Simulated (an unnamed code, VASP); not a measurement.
## One calculation of TiAl, two programs

```
CELL_PARAMETERS angstrom
0.00000 3.01295 3.01295
3.01295 0.00000 3.01295
3.01295 3.01295 0.00000
ATOMIC_POSITIONS crystal
Ti 0.00000 0.00000 0.00000
Al 0.25000 0.25000 0.25000
```

Alike in both runs: functional PBE; k mesh 16 × 16 × 16; occupations gaussian, width 0.1 eV; no spin polarisation.

The unnamed code relaxed the structure, and its values are those at the end. VASP's run is a single point on that final structure, the one shown.

|  | VASP | unnamed code |
| --- | --- | --- |
| version | VASP 6.6.1 | unnamed code |
| potentials or method | VASP PAW PBE potentials, release 64 (Ti_sv, Al) | scalar-relativistic, plane waves, PAW |
| plane-wave cutoff (eV) | 520 | 420 |
| valence electrons in the cell | 15 | 15 |

```tsv
	VASP	unnamed code	unnamed code less VASP
gap on the k mesh at the Fermi level (eV)	none	none	-
pressure (GPa)	0.0	0.0	+0.04
```

A gap of «none» marks a metal or a gap that the smearing closes. With one functional, cell and mesh, what is left measures potentials, basis and numerics.

How long it took:

- unnamed code: 21 s of wall time on 1 thread of an Intel Xeon 6975P-C (Granite Rapids), started by `dft run input.yaml --threads 1 --pin off --max-ram 2560MiB --backend cpu --events-out ev --progress --plain --runs-dir out`.

Each run was timed once on a host shared with other jobs, which can slow it. The unnamed code's time covers its whole relaxation, of 3 steps. The unnamed code was a development build. These times show the scale of the cost.
